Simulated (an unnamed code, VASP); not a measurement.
**SiO2: VASP beside the unnamed code**

Contents of INCAR:

```
SYSTEM = SiO2
ALGO     = Normal         ! electronic algorithm
EDIFF    = 1E-6           ! SCF threshold, eV
ENCUT    = 910            ! plane-wave cutoff, eV
GGA      = CA             ! functional
GGA_COMPAT= .FALSE.      
ISIF     = 2              ! what is computed and relaxed
ISMEAR   = 0              ! smearing method
LASPH    = .TRUE.         ! aspherical terms in the spheres
LCHARG   = .FALSE.        ! write CHGCAR
LREAL    = .FALSE.        ! projectors in reciprocal space
LWAVE    = .FALSE.        ! write WAVECAR
NBANDS   = 25             ! bands
NELM     = 120            ! most SCF steps
PREC     = Accurate       ! precision mode
SIGMA    = 0.05           ! smearing width, eV
```

The input KPOINTS:

```
k-points
0
G
  6 6 10
  0 0 0
```

The input POSCAR:

```
SiO2
1.0
    4.4528963112      0.0000000000      0.0000000000
    0.0000000000      4.4528963112      0.0000000000
    0.0000000000      0.0000000000      2.4655686875
Si O
2 4
Direct
    0.5000000000      0.5000000000      0.5000000000
    0.0000000000      0.0000000000      0.0000000000
    0.6944252994      0.6944252994      0.0000000000
    0.1944252994      0.8055747006      0.5000000000
    0.3055747006      0.3055747006      0.0000000000
    0.8055747006      0.1944252994      0.5000000000
```

Input for the unnamed code:

```yaml
crystal:
  lattice:
    - [4.4528963112, 0.0, 0.0]
    - [0.0, 4.4528963112, 0.0]
    - [0.0, 0.0, 2.4655686875]
  atoms:
    - { symbol: Si, position: [0.5, 0.5, 0.5] }
    - { symbol: Si, position: [0.0, 0.0, 0.0] }
    - { symbol: O, position: [0.6944252994, 0.6944252994, 0.0] }
    - { symbol: O, position: [0.1944252994, 0.8055747006, 0.5] }
    - { symbol: O, position: [0.3055747006, 0.3055747006, 0.0] }
    - { symbol: O, position: [0.8055747006, 0.1944252994, 0.5] }
basis:
  ecutwfc: 520.0
kpoints:
  mp_grid: { grid: [6, 6, 10] }
hamiltonian:
  xc: lda
  pseudopotentials: { kind: paw, paw: { folder: soft_1 } }
scf:
  occupations: { method: gaussian, width: 0.05 }
output:
  forces: true
  stress: true
  eigenvalues: true
  write_density: true
  write_potential: true
  elf: true
  volumetric_format: npy
```

Alike in both runs: task single point; functional LDA; k mesh 6 × 6 × 10; occupations gaussian, width 0.05 eV; no spin polarisation.

```csv
,VASP,unnamed code
version,VASP 6.6.1,unnamed code
potentials or method,"VASP PAW LDA potentials, release 64 (Si, O_h), cutoff 910 eV","scalar-relativistic, plane waves, PAW"
valence electrons in the cell,32,32
```

|  | VASP | unnamed code | unnamed code less VASP |
| --- | --- | --- | --- |
| gap on the k mesh at the Fermi level (eV) | 4.89 | 4.89 | -0.004 |
| least direct gap on the mesh (eV) | 4.89 | 4.89 | -0.004 |
| rms of the force components (eV/Å) | 0.735 | 0.758 | +0.0223 |

LDA's correlation is that of Perdew and Zunger in VASP and of Perdew and Wang (1992) in the unnamed code. Atom by atom the forces differ by 0.022 eV/Å (rms over components).

Noted on VASP's run: the cutoff is short for stress, so the pressure is rough.

Run times:

|  | VASP | unnamed code |
| --- | --- | --- |
| wall time | not given | 6.9 s |
| run on | 1 core | 2 threads |
| processor | Intel Xeon 6975P-C (Granite Rapids) | Arm Neoverse N1 |
| launch command | `mpirun -np 1 vasp_std > vasp.out` | `dft run input.yaml --threads 2 --pin off --max-ram 4096MiB --backend cpu --events-out ev --progress --plain --runs-dir out` |

Each run was timed once on a shared host, so it is rough. A time includes anything else that the run computed. The unnamed code was a development build. These times show the scale of the cost.
